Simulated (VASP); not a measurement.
# AlN (zincblende type) (F-43m) in VASP: single point with PBE

Aim: the single point of AlN (zincblende type) with PBE.

Program: VASP 6.6.1. These are calculated values, not measurements. Logs are shortened: lines on timing, memory, paths and dates and some standing lists are left out, and cuts for length are marked.

## 1. The cell of the first run

It takes space group F-43m (No. 216, cubic). Conventional cell: a = 4.403 Å, b = 4.403 Å, c = 4.403 Å, α = 90.00°, β = 90.00°, γ = 90.00°. Al (site symmetry -43m) has 4 N at 1.91 Å within 2.5 Å. N (site symmetry -43m) has 4 Al at 1.91 Å within 2.5 Å.

## 2. Single point, PBE

The input, POSCAR:

```
AlN
1.0
    0.0000000000      2.2015114359      2.2015114359
    2.2015114359      0.0000000000      2.2015114359
    2.2015114359      2.2015114359      0.0000000000
Al N
1 1
Direct
    0.0000000000      0.0000000000      0.0000000000
    0.2500000000      0.2500000000      0.2500000000
```

The input, INCAR.step1:

```
SYSTEM = AlN
PREC = Accurate
ENCUT = 520
EDIFF = 1E-6
ISMEAR = -1
SIGMA = 0.08
LREAL = .FALSE.
LASPH = .TRUE.
NELM = 120
ALGO = Normal
ISIF = 2
LWAVE = .FALSE.
LCHARG = .TRUE.
GGA = PE
NBANDS = 11
GGA_COMPAT = .FALSE.
NEDOS = 2001
LORBIT = 11
```

The input, KPOINTS.step1:

```
Automatic mesh
0
G
  17 17 17
  0 0 0
```

The input, INCAR.step2:

```
SYSTEM = AlN
PREC = Accurate
ENCUT = 520
EDIFF = 1E-6
ISMEAR = -5
SIGMA = 0.08
LREAL = .FALSE.
LASPH = .TRUE.
NELM = 120
ALGO = Normal
ISIF = 2
LWAVE = .FALSE.
LCHARG = .FALSE.
GGA = PE
LORBIT = 11
NBANDS = 11
NEDOS = 1001
ICHARG = 11
GGA_COMPAT = .FALSE.
```

The input, KPOINTS.step2:

```
Automatic mesh
0
G
  26 26 26
  0 0 0
```

Potentials or basis: VASP PAW PBE potentials, release 64 (Al, N).

Run with:

```bash
$ cat potpaw_PBE.64/Al/POTCAR potpaw_PBE.64/N/POTCAR > POTCAR
$ cp INCAR.step1 INCAR
$ cp KPOINTS.step1 KPOINTS
$ mpirun -np 1 vasp_std > vasp.out
$ cp INCAR.step2 INCAR
$ cp KPOINTS.step2 KPOINTS
$ mpirun -np 1 vasp_std > vasp.out
```

OUTCAR:

```text
SYSTEM = AlN
   PREC = Accurate
   ENCUT = 520
   EDIFF = 1E-6
   ISMEAR = -5
   LREAL = .FALSE.
   LASPH = .TRUE.
   NELM = 120
   ISIF = 2
   GGA = PE
   LORBIT = 11
   ICHARG = 11

 ion  position               nearest neighbor table
   1  0.000  0.000  0.000-   2 1.91   2 1.91   2 1.91   2 1.91
   2  0.250  0.250  0.250-   1 1.91   1 1.91   1 1.91   1 1.91

  LATTYP: Found a face centered cubic cell.
 ALAT       =     4.4030228718

  Lattice vectors:

 A1 = (   0.0000000000,   2.2015114359,   2.2015114359)
 A2 = (   2.2015114359,   0.0000000000,   2.2015114359)
 A3 = (   2.2015114359,   2.2015114359,   0.0000000000)

Analysis of symmetry for initial positions (statically):
=====================================================================
 Subroutine PRICEL returns:
 Original cell was already a primitive cell.

 Routine SETGRP: Setting up the symmetry group for a
 face centered cubic supercell.

 Subroutine GETGRP returns: Found 24 space group operations
 (whereof 24 operations were pure point group operations)
 out of a pool of 48 trial point group operations.

The static configuration has the point symmetry T_d .

Analysis of symmetry for dynamics (positions and initial velocities):
=====================================================================
 Subroutine PRICEL returns:
 Original cell was already a primitive cell.

 Routine SETGRP: Setting up the symmetry group for a
 face centered cubic supercell.

 Subroutine GETGRP returns: Found 24 space group operations
 (whereof 24 operations were pure point group operations)
 out of a pool of 48 trial point group operations.

The dynamic configuration has the point symmetry T_d .

 Subroutine INISYM returns: Found 24 space group operations
 (whereof 24 operations are pure point group operations),
 and found     1 'primitive' translations

----------------------------------------------------------------------------------------

                                     Primitive cell

  volume of cell :      21.3399

  direct lattice vectors                    reciprocal lattice vectors
     0.000000000  2.201511436  2.201511436    -0.227116694  0.227116694  0.227116694
     2.201511436  0.000000000  2.201511436     0.227116694 -0.227116694  0.227116694
     2.201511436  2.201511436  0.000000000     0.227116694  0.227116694 -0.227116694

  length of vectors
     3.113407330  3.113407330  3.113407330     0.393377654  0.393377654  0.393377654

  position of ions in fractional coordinates (direct lattice)
     0.000000000  0.000000000  0.000000000
     0.250000000  0.250000000  0.250000000
[... 95 lines left out ...]
   EFERMI_NEDOS =   21; number of points for ismear=-14 and -15
   IALGO  =     38    algorithm
   IMIX   =      4    mixing-type and parameters
     AMIX     =   0.40;   BMIX     =  1.00
     AMIX_MAG =   1.60;   BMIX_MAG =  1.00
  volume/ion in A,a.u.               =      10.67        72.00
  Fermi-wavevector in a.u.,A,eV,Ry     =   1.180431  2.230691 18.958589  1.393417
  Thomas-Fermi vector in A             =   2.316723
   LORBIT       =     11    0 simple, 1 ext, 2 COOP (PROOUT), +10 PAW based schemes
   GGA     = PE    functional components
   LHFCALC =     F    Hartree Fock is set to
   AEXX    =    0.0000 exact exchange contribution
   IVDW    =     0    specifies the selected vdW correction
   LEPSILON=     F    determine dielectric tensor
   LRPA    =     F    only Hartree local field effects (RPA)
 non-spin polarized calculation
 Fermi weights with tetrahedron method with Bloechl corrections
  energy-cutoff  :      520.00
  volume of cell :       21.34
 maximum number of plane-waves:       589

 number of electron       8.0000001 magnetization

 Free energy of the ion-electron system (eV)
  ---------------------------------------------------
  ext. energy  EPLUGINS =         0.00000000
  ---------------------------------------------------
  free energy    TOTEN  =       -14.84743400 eV

  energy without entropy =      -14.84743400  energy(sigma->0) =      -14.84743400

 E-fermi :   5.7517     XC(G=0): -10.8295

 val. band max:        5.7457860856   @ k =   0.0000   0.0000   0.0000
 cond. band min:       9.0510861302   @ k =   0.5000   0.5000   0.0000
 fundamental gap:      3.3053000446
 Fermi energy:         5.7516989033

 k-point     1 :       0.0000    0.0000    0.0000
  band No.  band energies     occupation
      1      -9.0972      2.00000
      2       5.7458      2.00000
      3       5.7458      2.00000
      4       5.7458      2.00000
      5       9.7312      0.00000
      6      18.0707      0.00000
      7      18.0707      0.00000
      8      18.0707      0.00000
      9      23.2434      0.00000
     10      23.2434      0.00000
     11      24.5991      0.00000
[... 309 lines left out ...]
 k-point    24 :       0.3846    0.0385    0.0000
  band No.  band energies     occupation
      1      -7.5165      2.00000
      2       0.7964      2.00000
      3       5.2621      2.00000
      4       5.3148      2.00000
      5      12.7628      0.00000
      6      15.5969      0.00000
      7      17.1105      0.00000
      8      17.1948      0.00000
      9      22.8234      0.00000
     10      23.5180      0.00000
     11      24.2369      0.00000

 [... further k-points ...]

------------------------ aborting loop because EDIFF is reached ----------------------------------------

  FORCE on cell =-STRESS in cart. coord.  units (eV):
  Direction    XX          YY          ZZ          XY          YZ          ZX
  --------------------------------------------------------------------------------------
  -------------------------------------------------------------------------------------
  Total       -0.0329802     -0.0329802     -0.0329802      0.0000000      0.0000000     -0.0000000
  in kB       -2.4761168     -2.4761168     -2.4761168      0.0000000      0.0000000     -0.0000000
  external PRESSURE =      -2.4761168 kB  Pullay stress =       0.0000000 kB

 VOLUME and BASIS-vectors are now :
 -----------------------------------------------------------------------------
  energy-cutoff  :      520.00
  volume of cell :       21.34
      direct lattice vectors                 reciprocal lattice vectors
     0.000000000  2.201511436  2.201511436    -0.227116694  0.227116694  0.227116694
     2.201511436  0.000000000  2.201511436     0.227116694 -0.227116694  0.227116694
     2.201511436  2.201511436  0.000000000     0.227116694  0.227116694 -0.227116694

 POSITION                                       TOTAL-FORCE (eV/Angst)
 -----------------------------------------------------------------------------------
      0.00000      0.00000      0.00000         0.000000      0.000000      0.000000
      1.10076      1.10076      1.10076        -0.000000     -0.000000     -0.000000
 -----------------------------------------------------------------------------------
    total drift:                               -0.000000     -0.000000     -0.000000

  FREE ENERGIE OF THE ION-ELECTRON SYSTEM (eV)
  ---------------------------------------------------
  free  energy   TOTEN  =       -14.8474340001 eV

  energy  without entropy=      -14.8474340001  energy(sigma->0) =      -14.84743400

 total charge

# of ion       s       p       d       tot
------------------------------------------
    1        0.367   0.434   0.000   0.801
    2        1.222   2.620   0.000   3.842
--------------------------------------------------
tot          1.589   3.054   0.000   4.643
```

Run time: 76 s. Hardware: 1 thread of Intel Xeon 8481C, shared host; peak memory 0.22 GiB.

Results:

```
Valence electrons inside the program's atomic spheres : Al 0.80; N 3.84
```
